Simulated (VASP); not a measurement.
Mg6BS8 (a cell with a defect), 15 atoms in the cell. The cell holds a defect, 15 atoms: a = 7.328 Å, b = 7.328 Å, c = 7.328 Å, α = 60.00°, β = 60.00°, γ = 60.00°. 

* Program: VASP 6.6.1
* Task: single point
* Functional: PBEsol
* Dispersion: D3(BJ)
* Potentials or basis: VASP PAW PBE potentials, release 64 (S, Mg, B)
* Cutoff: 520 eV
* k mesh: 1 × 1 × 1, shifted
* Occupations: fermi-dirac, width 0.05 eV
* Spin: collinear spin
* Starting moments: [0.333, 0.333, 0.333, 0.333, 0.333, 0.333, 0.333, 0.333, 0.0, 0.0, 0.0, 0.0, 0.0, 0.0, 0.333] μB
* Dipole correction: no
* Charge: -2
* Further INCAR settings: ALGO = Normal; EDIFF = 1e-06; NBANDS = 48; ISYM = 0; NELECT = 65.0

Potentials or basis: VASP PAW PBE potentials, release 64 (S, Mg, B).

The run is started by

```bash
$ cat potpaw_PBE.64/S/POTCAR potpaw_PBE.64/Mg/POTCAR potpaw_PBE.64/B/POTCAR > POTCAR
$ mpirun -np 1 vasp_std > vasp.out
```

Hardware: 1 thread of Intel(R) Xeon(R) Processor (Emerald Rapids), with other jobs on the host.

Problem. Estimate the wall time of this run.

Solution. Run time: 2.8 min on 1 thread of Intel(R) Xeon(R) Processor (Emerald Rapids), with other jobs on the host, peak memory 0.58 GiB. Counts: scf iterations 18, k points 4.
